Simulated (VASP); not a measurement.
# LaO3 (ReO3 type) (Pm-3m) in VASP: further runs, part 2 of 2

VASP 6.6.1. The steps go on from the part before.

### Step 4. Single point, PBE

This run uses another cell than the first one, of 22.20 Å³/atom, 1.043 times its volume.

INCAR

```
ALGO     = Normal         # electronic algorithm
EDIFF    = 1E-7           # SCF threshold, eV
ENCUT    = 520            # plane-wave cutoff, eV
GGA      = PE             # functional
ISIF     = 2              # what is computed and relaxed
ISMEAR   = -1             # smearing method
LASPH    = True           # aspherical terms in the spheres
LCHARG   = True           # write CHGCAR
LELF     = True           # ELF
LREAL    = False          # projectors in reciprocal space
LVHAR    = True         
LWAVE    = False          # write WAVECAR
NBANDS   = 22             # bands
NELM     = 60             # most SCF steps
PREC     = Accurate       # precision mode
SIGMA    = 0.06122561905347299 # smearing width, eV
```

KPOINTS

```
k-points
0
Gamma
  8 8 8
```

POSCAR

```
LaO3
1.0
    4.4610834789      0.0000000000      0.0000000000
    0.0000000000      4.4610834789      0.0000000000
    0.0000000000      0.0000000000      4.4610834789
La O
1 3
Direct
    0.0000000000      0.0000000000      0.0000000000
    0.5000000000      0.0000000000      0.0000000000
    0.0000000000      0.5000000000      0.0000000000
    0.0000000000      0.0000000000      0.5000000000
```

Potentials or basis: VASP PAW PBE potentials, release 64 (La, O).

The run is started by

```console
cat potpaw_PBE.64/La/POTCAR potpaw_PBE.64/O/POTCAR > POTCAR
mpirun -np 1 vasp_std > vasp.out
```

OUTCAR:

```text
EDIFF = 1E-7
   ENCUT = 520
   GGA = PE
   ISIF = 2
   ISMEAR = -1
   LASPH = True
   LREAL = False
   NELM = 60
   PREC = Accurate

 ion  position               nearest neighbor table
   1  0.000  0.000  0.000-   2 2.23   3 2.23   4 2.23   4 2.23   3 2.23   2 2.23
   2  0.500  0.000  0.000-   1 2.23   1 2.23
   3  0.000  0.500  0.000-   1 2.23   1 2.23
   4  0.000  0.000  0.500-   1 2.23   1 2.23

  LATTYP: Found a simple cubic cell.
 ALAT       =     4.4610834789

  Lattice vectors:

 A1 = (   4.4610834789,   0.0000000000,   0.0000000000)
 A2 = (   0.0000000000,   4.4610834789,   0.0000000000)
 A3 = (   0.0000000000,   0.0000000000,   4.4610834789)

Analysis of symmetry for initial positions (statically):
=====================================================================
 Subroutine PRICEL returns:
 Original cell was already a primitive cell.

 Routine SETGRP: Setting up the symmetry group for a
 simple cubic supercell.

 Subroutine GETGRP returns: Found 48 space group operations
 (whereof 48 operations were pure point group operations)
 out of a pool of 48 trial point group operations.

The static configuration has the point symmetry O_h .

Analysis of symmetry for dynamics (positions and initial velocities):
=====================================================================
 Subroutine PRICEL returns:
 Original cell was already a primitive cell.

 Routine SETGRP: Setting up the symmetry group for a
 simple cubic supercell.

 Subroutine GETGRP returns: Found 48 space group operations
 (whereof 48 operations were pure point group operations)
 out of a pool of 48 trial point group operations.

The dynamic configuration has the point symmetry O_h .

 Subroutine INISYM returns: Found 48 space group operations
 (whereof 48 operations are pure point group operations),
 and found     1 'primitive' translations

----------------------------------------------------------------------------------------

                                     Primitive cell

  volume of cell :      88.7812

  direct lattice vectors                    reciprocal lattice vectors
     4.461083479  0.000000000  0.000000000     0.224160791  0.000000000  0.000000000
     0.000000000  4.461083479  0.000000000     0.000000000  0.224160791  0.000000000
     0.000000000  0.000000000  4.461083479     0.000000000  0.000000000  0.224160791

  length of vectors
     4.461083479  4.461083479  4.461083479     0.224160791  0.224160791  0.224160791

  position of ions in fractional coordinates (direct lattice)
     0.000000000  0.000000000  0.000000000
     0.500000000  0.000000000  0.000000000
     0.000000000  0.500000000  0.000000000
     0.000000000  0.000000000  0.500000000

  ion indices of the primitive-cell ions
   primitive index   ion index
                 1           1
                 2           2
                 3           3
                 4           4

----------------------------------------------------------------------------------------

 KPOINTS: k-points

Automatic generation of k-mesh.
 Grid dimensions read from file:
 generate k-points for:    8    8    8

 Generating k-lattice:

  Cartesian coordinates                     Fractional coordinates (reciprocal lattice)
     0.028020099  0.000000000  0.000000000     0.125000000  0.000000000  0.000000000
     0.000000000  0.028020099  0.000000000     0.000000000  0.125000000  0.000000000
     0.000000000  0.000000000  0.028020099     0.000000000  0.000000000  0.125000000

  Length of vectors
     0.028020099  0.028020099  0.028020099

  Shift w.r.t. Gamma in fractional coordinates (k-lattice)
     0.000000000  0.000000000  0.000000000

 Subroutine IBZKPT returns following result:
 ===========================================

 Found     35 irreducible k-points:

 Following reciprocal coordinates:
            Coordinates               Weight
  0.000000  0.000000  0.000000      1.000000
  0.125000  0.000000  0.000000      6.000000
  0.250000  0.000000  0.000000      6.000000
  0.375000  0.000000  0.000000      6.000000
  0.500000  0.000000  0.000000      3.000000
  0.125000  0.125000  0.000000     12.000000
[... 16 lines left out ...]
  0.375000  0.375000  0.125000     24.000000
  0.500000  0.375000  0.125000     24.000000
 [... further k-points ...]
   k-points           NKPTS =     35   k-points in BZ     NKDIM =     35   number of bands    NBANDS=     22
   number of dos      NEDOS =    301   number of ions     NIONS =      4
   total plane-waves  NPLWV =  46656
   dimension x,y,z NGX =    36 NGY =   36 NGZ =   36
   dimension x,y,z NGXF=    72 NGYF=   72 NGZF=   72
   ions per type =               1   3
   NGX,Y,Z   is equivalent  to a cutoff of  13.42, 13.42, 13.42 a.u.
   NGXF,Y,Z  is equivalent  to a cutoff of  26.83, 26.83, 26.83 a.u.
 SYSTEM =  unknown system
   PREC   = accura    normal or accurate (medium, high low for compatibility)
   ISTART =      0    job   : 0-new  1-cont  2-samecut
   ICHARG =      2    charge: 1-file 2-atom 10-const
   ISPIN  =      1    spin polarized calculation?
   LNONCOLLINEAR =      F non collinear calculations
   LSORBIT =      F    spin-orbit coupling
   LASPH  =      T    aspherical Exc in radial PAW
   ENCUT  =  520.0 eV  38.22 Ry    6.18 a.u.   8.29  8.29  8.29*2*pi/ulx,y,z
   NELM   =     60;   NELMIN=  2; NELMDL= -5     # of ELM steps
   EDIFF  = 0.1E-06   stopping-criterion for ELM
   LREAL  =      F    real-space projection
   EDIFFG = 0.1E-05   stopping-criterion for IOM
   NSW    =      0    number of steps for IOM
   IBRION =     -1    ionic relax: 0-MD 1-quasi-New 2-CG
   NFREE  =      0    steps in history (QN), initial steepest desc. (CG)
   ISIF   =      2    stress and relaxation
   ISYM   =      2    0-nonsym 1-usesym 2-fastsym
   POTIM  = 0.5000    time-step for ionic-motion
   TEBEG  =    0.0;   TEEND  =   0.0 temperature during run
   PSTRESS=    0.0 pullay stress
   NELECT =      29.0000    total number of electrons
   NUPDOWN=      -1.0000    fix difference up-down
   EMIN   =  10.00;   EMAX   =-10.00  energy-range for DOS
   EFERMI =   0.00;   METHOD = LEGACY
   ISMEAR =    -1;   SIGMA  =   0.06  broadening in eV -4-tet -1-fermi 0-gaus
   EFERMI_NEDOS =   21; number of points for ismear=-14 and -15
   IALGO  =     38    algorithm
   IMIX   =      4    mixing-type and parameters
     AMIX     =   0.40;   BMIX     =  1.00
     AMIX_MAG =   1.60;   BMIX_MAG =  1.00
  volume/ion in A,a.u.               =      22.20       149.78
  Fermi-wavevector in a.u.,A,eV,Ry     =   1.127458  2.130587 17.295211  1.271162
  Thomas-Fermi vector in A             =   2.264144
   LORBIT       =      0    0 simple, 1 ext, 2 COOP (PROOUT), +10 PAW based schemes
   GGA     = PE    functional components
[... 5 lines left out ...]
 non-spin polarized calculation
  energy-cutoff  :      520.00
  volume of cell :       88.78
 maximum number of plane-waves:      2440
 NGX is ok and might be reduce to    36
   NGX = 17   NGY = 17   NGZ = 17

 number of electron      28.9999987 magnetization

 Free energy of the ion-electron system (eV)
  ---------------------------------------------------
  ext. energy  EPLUGINS =         0.00000000
  ---------------------------------------------------
  free energy    TOTEN  =       -23.76610146 eV

  energy without entropy =      -23.67247724  energy(sigma->0) =      -23.71928935

 E-fermi :  -0.8958     XC(G=0):  -7.6667

 val. band max:       -0.9701836955   @ k =   0.5000   0.5000   0.2500
 cond. band min:      -0.8627952937   @ k =   0.5000   0.5000   0.1250
 fundamental gap:      0.1073884018
 Fermi energy:        -0.8958454369

 k-point     1 :       0.0000    0.0000    0.0000
  band No.  band energies     occupation
      1     -29.8352      2.00000
      2     -16.7993      2.00000
      3     -16.7993      2.00000
      4     -16.2345      2.00000
      5     -14.2042      2.00000
      6     -14.2042      2.00000
[... 14 lines left out ...]
     21       5.7945      0.00000
     22       6.0796      0.00000
[... 552 lines left out ...]
  band No.  band energies     occupation
      1     -29.7443      2.00000
      2     -18.1383      2.00000
      3     -17.9882      2.00000
      4     -16.9647      2.00000
      5     -13.6103      2.00000
      6     -11.5388      2.00000
[... 14 lines left out ...]
     21       5.7338      0.00000
     22       5.7681      0.00000

 [... further k-points ...]

------------------------ aborting loop because EDIFF is reached ----------------------------------------

  FORCE on cell =-STRESS in cart. coord.  units (eV):
  Direction    XX          YY          ZZ          XY          YZ          ZX
  --------------------------------------------------------------------------------------
  -------------------------------------------------------------------------------------
  Total       -0.0965981     -0.0965981     -0.0965981      0.0000000     -0.0000000     -0.0000000
  in kB       -1.7432444     -1.7432444     -1.7432444      0.0000000     -0.0000000     -0.0000000
  external PRESSURE =      -1.7432444 kB  Pullay stress =       0.0000000 kB

 VOLUME and BASIS-vectors are now :
 -----------------------------------------------------------------------------
  energy-cutoff  :      520.00
  volume of cell :       88.78
      direct lattice vectors                 reciprocal lattice vectors
     4.461083479  0.000000000  0.000000000     0.224160791  0.000000000  0.000000000
     0.000000000  4.461083479  0.000000000     0.000000000  0.224160791  0.000000000
     0.000000000  0.000000000  4.461083479     0.000000000  0.000000000  0.224160791

 POSITION                                       TOTAL-FORCE (eV/Angst)
 -----------------------------------------------------------------------------------
      0.00000      0.00000      0.00000         0.000000      0.000000      0.000000
      2.23054      0.00000      0.00000         0.000000      0.000000      0.000000
      0.00000      2.23054      0.00000         0.000000      0.000000      0.000000
      0.00000      0.00000      2.23054         0.000000      0.000000      0.000000
 -----------------------------------------------------------------------------------
    total drift:                                0.000000      0.000000     -0.000000

  FREE ENERGIE OF THE ION-ELECTRON SYSTEM (eV)
  ---------------------------------------------------
  free  energy   TOTEN  =       -23.7661014614 eV

  energy  without entropy=      -23.6724772357  energy(sigma->0) =      -23.71928935
```

Run time: 68 s. Hardware: 1 thread of Intel Xeon Platinum 8259CL at 2.50GHz (Skylake/Cascade Lake), shared host; peak memory 0.25 GiB.

Results:

* Free energy: -23.7661 eV
* Pressure: -0.2 GPa

Levels at points of the mesh, in eV from the Fermi level:
```
           k point  band 12  band 13  band 14  band 15  band 16  band 17
(0.00, 0.00, 0.00)    -0.53    -0.53     0.64     0.64     0.64     6.33
(0.50, 0.00, 0.00)    -0.64    -0.64    -0.64     0.53     0.53     6.30
(0.50, 0.50, 0.00)    -0.96    -0.65    -0.65     0.16     0.39     6.25
(0.50, 0.50, 0.50)    -2.02    -1.39     0.17     0.17     0.17     6.13
```

Caveat: spin-orbit coupling is left out, which moves the levels of the heavy elements; an odd number of electrons without spin polarisation forces a metal; a magnetic or distorted state may lie lower.

### Step 5. Single point, PBE

This run uses another cell than the first one, of 22.65 Å³/atom, 1.064 times its volume.

INCAR

```
PREC = Accurate
ENCUT = 520
EDIFF = 1E-6
ISMEAR = -1
SIGMA = 0.06122561905347299
LREAL = False
LASPH = True
NELM = 100
ALGO = Normal
ISIF = 2
LWAVE = False
LCHARG = False
GGA = PE
NBANDS = 22
```

KPOINTS

```
Automatic mesh
0
Gamma
  8 8 8
```

POSCAR

```
LaO3
1.0
    4.4912268492      0.0000000000      0.0000000000
    0.0000000000      4.4912268492      0.0000000000
    0.0000000000      0.0000000000      4.4912268492
La O
1 3
Direct
    0.0000000000      0.0000000000      0.0000000000
    0.5000000000      0.0000000000      0.0000000000
    0.0000000000      0.5000000000      0.0000000000
    0.0000000000      0.0000000000      0.5000000000
```

The run is started by

```console
cat potpaw_PBE.64/La/POTCAR potpaw_PBE.64/O/POTCAR > POTCAR
mpirun -np 1 vasp_std > vasp.out
```

Wall time 62 s (1 thread of Intel Xeon Platinum 8259CL at 2.50GHz (Skylake/Cascade Lake), shared host); peak memory 0.25 GiB.

Results (log left out):

* Free energy: -23.7628 eV
* Pressure: -0.6 GPa

Levels at points of the mesh, in eV from the Fermi level:
```
           k point  band 11  band 12  band 13  band 14  band 15  band 16  band 17  band 18
(0.00, 0.00, 0.00)    -0.49    -0.49    -0.49     0.58     0.58     0.58     6.31     6.57
(0.50, 0.00, 0.00)    -0.69    -0.60    -0.60    -0.60     0.48     0.48     6.28     6.41
(0.50, 0.50, 0.00)    -0.91    -0.91    -0.62    -0.62     0.17     0.35     6.23     6.26
(0.50, 0.50, 0.50)    -1.94    -1.94    -1.39     0.18     0.18     0.18     6.12     6.23
```

Caveat: spin-orbit coupling is left out, which moves the levels of the heavy elements; an odd number of electrons without spin polarisation forces a metal; a magnetic or distorted state may lie lower.

### Step 6. Summary

| cell | gap on the mesh (eV) | pressure (GPa) |
| --- | --- | --- |
| a = 4.400 Å, 4 atoms | none | 1.4 |
| a = 4.431 Å, 4 atoms | none | 0.5 |
| a = 4.461 Å, 4 atoms | none | -0.2 |
| a = 4.491 Å, 4 atoms | none | -0.6 |

Alike in all rows: task single point; level PBE; potentials or basis VASP PAW PBE potentials, release 64 (La, O); no spin polarisation; k mesh 8 × 8 × 8; cutoff (eV) 520; smearing fermi-dirac 0.0612256 eV.

Caveats: spin-orbit coupling is left out, which moves the levels of the heavy elements; an odd number of electrons without spin polarisation forces a metal; a magnetic or distorted state may lie lower.

Total energies depend on the potentials used, so only differences within one code and one set of settings carry meaning.
